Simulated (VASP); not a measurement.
# ZrH2F3 (P1) in VASP: single point with r2SCAN

Aim: the single point of ZrH2F3 with r2SCAN.

All numbers are computed with VASP 6.6.1; they aren't measurements. Logs are shortened: lines on timing, memory, paths and dates and some standing lists are left out, and cuts for length are marked.

## 1. The cell of the first run

The typed cell holds 12 atoms: a = 5.158 Å, b = 5.283 Å, c = 5.352 Å, α = 78.18°, β = 79.17°, γ = 118.40°.

## 2. Single point, r2SCAN

POSCAR

```
ZrH2F3
1.0
    2.6126847400      4.4475038500      0.0041980300
    2.7345578500     -4.5204973500     -0.0065699000
    2.0504060100     -0.0339247800     -4.9436005100
H F Zr
4 6 2
Direct
    0.7356760000      0.2568180000      0.7533360000
    0.2676940000      0.7304800000      0.2566220000
    0.4406660000      0.5678940000      0.7494810000
    0.5702380000      0.4194290000      0.2745340000
    0.5139040000      0.0006700000      0.5044650000
    0.9866000000      0.4987980000      0.0028530000
    0.8678170000      0.7000310000      0.5256190000
    0.3476400000      0.1232070000      0.9626260000
    0.1579850000      0.3076830000      0.4943360000
    0.6755030000      0.8384340000      0.0252780000
    0.0560730000      0.8829680000      0.7651000000
    0.9095730000      0.0602420000      0.2613750000
```

INCAR.step1

```
SYSTEM = ZrH2F3
ALGO = Normal ; EDIFF = 1E-4
ENCUT = 520 ; GGA = PE
ISMEAR = -1 ; LASPH = .TRUE.
LCHARG = .FALSE. ; LREAL = .FALSE.
LWAVE = .TRUE. ; NBANDS = 47
NELECT = 72.0 ; NELM = 100
PREC = Accurate ; SIGMA = 0.0608
```

INCAR.step2

```
SYSTEM = ZrH2F3
ALGO = Normal ; EDIFF = 1E-7
ENCUT = 520 ; ISIF = 2
ISMEAR = -1 ; ISTART = 1
LASPH = .TRUE. ; LCHARG = .TRUE.
LELF = .TRUE. ; LMIXTAU = .TRUE.
LREAL = .FALSE. ; LVHAR = .TRUE.
LWAVE = .FALSE. ; METAGGA = R2SCAN
NBANDS = 47 ; NELECT = 72.0
NELM = 100 ; PREC = Accurate
SIGMA = 0.0608
```

KPOINTS

```
Automatic mesh
0
Gamma
  4 4 4
  0.5 0.5 0.5
```

Potentials or basis: VASP PAW PBE potentials, release 64 (H, F, Zr_sv).

Launch:

```console
$ cat potpaw_PBE.64/H/POTCAR potpaw_PBE.64/F/POTCAR potpaw_PBE.64/Zr_sv/POTCAR > POTCAR
$ cp INCAR.step1 INCAR
$ mpirun -np 1 vasp_std > vasp.out
$ cp INCAR.step2 INCAR
$ mpirun -np 1 vasp_std > vasp.out
```

OUTCAR:

```text
SYSTEM = ZrH2F3
   EDIFF = 1E-7
   ENCUT = 520
   ISIF = 2
   ISMEAR = -1
   ISTART = 1
   LASPH = .TRUE.
   LREAL = .FALSE.
   METAGGA = R2SCAN
   NELECT = 72.0
   NELM = 100
   PREC = Accurate

 ion  position               nearest neighbor table
   1  0.736  0.257  0.753-
   2  0.268  0.730  0.257-
   3  0.441  0.568  0.749-
   4  0.570  0.419  0.275-
   5  0.514  0.001  0.504-  12 2.04  11 2.22
   6  0.987  0.499  0.003-  11 1.99  12 2.25
   7  0.868  0.700  0.526-  11 1.90  12 2.02
   8  0.348  0.123  0.963-  11 2.08  12 2.34
   9  0.158  0.308  0.494-  12 2.14  11 2.16
  10  0.676  0.838  0.025-  11 2.06  12 2.06
  11  0.056  0.883  0.765-   7 1.90   6 1.99  10 2.06   8 2.08   9 2.16   5 2.22  12 3.02  12 3.07

  12  0.910  0.060  0.261-   7 2.02   5 2.04  10 2.06   9 2.14   6 2.25   8 2.34  11 3.02  11 3.07

  LATTYP: Found a triclinic cell.
 ALAT       =    10.8223993320
 B/A-ratio  =     1.0692579052
 C/A-ratio  =     0.9704266050
 COS(alpha) =     0.0036761378
 COS(beta)  =     0.5637843734
 COS(gamma) =     0.8230611601

  Lattice vectors:

 A1 = (  -3.4187096900,   9.0070699200,  -4.9304607100)
 A2 = (  -3.9809884200,   4.5256412900,  -9.8782592500)
 A3 = (  -2.1722791200,   9.0019259800,   4.9543684400)

Analysis of symmetry for initial positions (statically):
=====================================================================
 Subroutine PRICEL returns:
 Original cell was already a primitive cell.

 Routine SETGRP: Setting up the symmetry group for a
 triclinic supercell.

 Subroutine GETGRP returns: Found  1 space group operations
 (whereof  1 operations were pure point group operations)
 out of a pool of  2 trial point group operations.

The static configuration has the point symmetry C_1 .

Analysis of symmetry for dynamics (positions and initial velocities):
=====================================================================
 Subroutine PRICEL returns:
 Original cell was already a primitive cell.

 Routine SETGRP: Setting up the symmetry group for a
 triclinic supercell.

 Subroutine GETGRP returns: Found  1 space group operations
 (whereof  1 operations were pure point group operations)
 out of a pool of  2 trial point group operations.

The dynamic configuration has the point symmetry C_1 .

 Subroutine INISYM returns: Found  1 space group operations
[... 120 lines left out ...]
   NSW    =      0    number of steps for IOM
   IBRION =     -1    ionic relax: 0-MD 1-quasi-New 2-CG
   NFREE  =      0    steps in history (QN), initial steepest desc. (CG)
   ISIF   =      2    stress and relaxation
   ISYM   =      2    0-nonsym 1-usesym 2-fastsym
   POTIM  = 0.5000    time-step for ionic-motion
   TEBEG  =    0.0;   TEEND  =   0.0 temperature during run
   PSTRESS=    0.0 pullay stress
   NELECT =      72.0000    total number of electrons
   NUPDOWN=      -1.0000    fix difference up-down
   EMIN   =  10.00;   EMAX   =-10.00  energy-range for DOS
   EFERMI =   0.00;   METHOD = LEGACY
   ISMEAR =    -1;   SIGMA  =   0.06  broadening in eV -4-tet -1-fermi 0-gaus
   EFERMI_NEDOS =   21; number of points for ismear=-14 and -15
   IALGO  =     38    algorithm
   IMIX   =      4    mixing-type and parameters
     AMIX     =   0.40;   BMIX     =  1.00
     AMIX_MAG =   1.60;   BMIX_MAG =  1.00
  volume/ion in A,a.u.               =       9.87        66.63
  Fermi-wavevector in a.u.,A,eV,Ry     =   1.386627  2.620346 26.160399  1.922735
  Thomas-Fermi vector in A             =   2.510925
   LORBIT       =      0    0 simple, 1 ext, 2 COOP (PROOUT), +10 PAW based schemes
   METAGGA = R2SCAN    functional components
   LHFCALC =     F    Hartree Fock is set to
   AEXX    =    0.0000 exact exchange contribution
   IVDW    =     0    specifies the selected vdW correction
   LEPSILON=     F    determine dielectric tensor
   LRPA    =     F    only Hartree local field effects (RPA)
 non-spin polarized calculation
  energy-cutoff  :      520.00
  volume of cell :      118.49
 maximum number of plane-waves:      3205
 NGX is ok and might be reduce to    40
   NGX = 19   NGY = 19   NGZ = 19

 number of electron      72.0000001 magnetization

 Free energy of the ion-electron system (eV)
  ---------------------------------------------------
  ext. energy  EPLUGINS =         0.00000000
  ---------------------------------------------------
  free energy    TOTEN  =       -80.94222906 eV

  energy without entropy =      -80.83134425  energy(sigma->0) =      -80.88678666

 E-fermi :   5.5477     XC(G=0): -11.1215

 val. band max:        5.5454633045   @ k =  -0.1250  -0.3750   0.3750
 cond. band min:       5.5714071830   @ k =   0.3750   0.3750   0.3750
 fundamental gap:      0.0259438785
 Fermi energy:         5.5477298680

 k-point     1 :       0.1250    0.1250    0.1250
  band No.  band energies     occupation
      1     -47.5949      2.00000
      2     -47.4129      2.00000
      3     -26.9567      2.00000
      4     -25.9165      2.00000
      5     -25.7723      2.00000
      6     -25.2993      2.00000
[... 1189 lines left out ...]
     46      10.6941      0.00000
     47      12.1731      0.00000

 [... further k-points ...]
[... 5 lines left out ...]
  --------------------------------------------------------------------------------------
  -------------------------------------------------------------------------------------
  Total       31.1388349     32.3983725     33.7788702      0.2553959     -1.6225741     -4.3987265
  in kB      421.0514103    438.0825578    456.7492963      3.4533989    -21.9400343    -59.4784614
  external PRESSURE =     438.6277548 kB  Pullay stress =       0.0000000 kB

 VOLUME and BASIS-vectors are now :
 -----------------------------------------------------------------------------
  energy-cutoff  :      520.00
  volume of cell :      118.49
      direct lattice vectors                 reciprocal lattice vectors
     2.612684740  4.447503850  0.004198030     0.188602498  0.113977647  0.077442550
     2.734557850 -4.520497350 -0.006569900     0.185557739 -0.109079187  0.077710404
     2.050406010 -0.033924780 -4.943600510    -0.000086442  0.000241751 -0.202319229

 POSITION                                       TOTAL-FORCE (eV/Angst)
 -----------------------------------------------------------------------------------
      4.16902      2.08542     -3.72279         0.333527      0.555046      0.211706
      3.22312     -2.12027     -1.27231        -0.179474     -0.537121     -0.228263
      4.24100     -0.63273     -3.70702        -0.157179     -0.375615     -0.744459
      3.19971      0.63079     -1.35755         0.102233      0.224166      0.184492
      2.37886      2.26545     -2.49172        -0.454900     -0.675398     -0.558017
      3.94752      2.13300     -0.01324        -0.602921      0.773110     -0.439193
      5.25934      0.67730     -2.59941        -2.323544      1.497730      2.106284
      3.21896      0.95652     -4.75819        -1.126809     -0.228369     -0.472513
      2.26773     -0.70501     -2.44516        -1.318868      0.220219     -1.189001
      4.10945     -0.78669     -0.12764        -0.120207     -0.809694      0.855085
      4.12979     -3.76803     -3.78791         4.022630     -0.017295     -2.098803
      3.07709      3.76414     -1.28871         1.825511     -0.626778      2.372683
 -----------------------------------------------------------------------------------
    total drift:                                0.000014      0.000764      0.000598

  FREE ENERGIE OF THE ION-ELECTRON SYSTEM (eV)
  ---------------------------------------------------
  free  energy   TOTEN  =       -80.9422290626 eV

  energy  without entropy=      -80.8313442490  energy(sigma->0) =      -80.88678666
```

OUTCAR.step1:

```text
SYSTEM = ZrH2F3
   EDIFF = 1E-4
   ENCUT = 520
   GGA = PE
   ISMEAR = -1
   LASPH = .TRUE.
[... 1467 lines left out ...]
      4.10945     -0.78669     -0.12764        -0.398197     -0.924886      0.745727
      4.12979     -3.76803     -3.78791         3.938868     -0.190830     -1.910506
      3.07709      3.76414     -1.28871         1.870399     -0.492684      2.270044
 -----------------------------------------------------------------------------------
    total drift:                                0.003669     -0.001158      0.000296

  FREE ENERGIE OF THE ION-ELECTRON SYSTEM (eV)
  ---------------------------------------------------
  free  energy   TOTEN  =       -42.7553957174 eV

  energy  without entropy=      -42.6385674772  energy(sigma->0) =      -42.69698160
```

OSZICAR.step1:

```text
N       E                     dE             d eps       ncg     rms          rms(c)
DAV:   1     0.645782939964E+03    0.64578E+03   -0.41558E+04  3008   0.153E+03
DAV:   2    -0.605798826017E+01   -0.65184E+03   -0.63505E+03  3500   0.414E+02
DAV:   3    -0.524714047639E+02   -0.46413E+02   -0.46071E+02  4052   0.106E+02
DAV:   4    -0.546069088887E+02   -0.21355E+01   -0.21285E+01  4445   0.182E+01
DAV:   5    -0.546864986302E+02   -0.79590E-01   -0.79586E-01  3758   0.255E+00    0.349E+01
DAV:   6    -0.446472954962E+02    0.10039E+02   -0.86972E+01  3348   0.407E+01    0.163E+01
DAV:   7    -0.442022798609E+02    0.44502E+00   -0.48806E+01  3279   0.203E+01    0.162E+01
DAV:   8    -0.428557318902E+02    0.13465E+01   -0.74330E+00  3323   0.731E+00    0.789E+00
DAV:   9    -0.428347727217E+02    0.20959E-01   -0.15474E+00  3716   0.622E+00    0.477E+00
DAV:  10    -0.427992173686E+02    0.35555E-01   -0.48510E-01  3448   0.285E+00    0.188E+00
DAV:  11    -0.427589438894E+02    0.40273E-01   -0.27279E-01  3912   0.175E+00    0.728E-01
DAV:  12    -0.427574841232E+02    0.14598E-02   -0.71313E-02  3414   0.645E-01    0.381E-01
DAV:  13    -0.427552785260E+02    0.22056E-02   -0.11216E-02  3246   0.406E-01    0.146E-01
DAV:  14    -0.427554013538E+02   -0.12283E-03   -0.17958E-03  3464   0.156E-01    0.991E-02
DAV:  15    -0.427553957174E+02    0.56364E-05   -0.63997E-04  1898   0.743E-02
   1 F= -.42755396E+02 E0= -.42696982E+02  d E =-.116828E+00
```

It took 7.7 min on 1 thread of Intel Xeon Platinum 8488C (Sapphire Rapids), shared host; peak memory 0.34 GiB.

What came out:

```yaml
Free_energy: -80.9422 eV
Largest_force: 4.537 eV/Å
```

Forces on the atoms (eV/Å):
```
H    0.334  0.555  0.212
H   -0.179 -0.537 -0.228
H   -0.157 -0.376 -0.744
H    0.102  0.224  0.184
F   -0.455 -0.675 -0.558
F   -0.603  0.773 -0.439
F   -2.324  1.498  2.106
F   -1.127 -0.228 -0.473
F   -1.319  0.220 -1.189
F   -0.120 -0.810  0.855
Zr   4.023 -0.017 -2.099
Zr   1.826 -0.627  2.373
```

Caveat: the k points lie up to 0.37 Å⁻¹ apart; the cell carries a net charge on a neutralising background, which shifts energy and pressure; the cell is charged against a uniform background, so pressure and absolute levels hang on convention; the PAW data sets were made with another functional, which shifts forces and pressure a little.
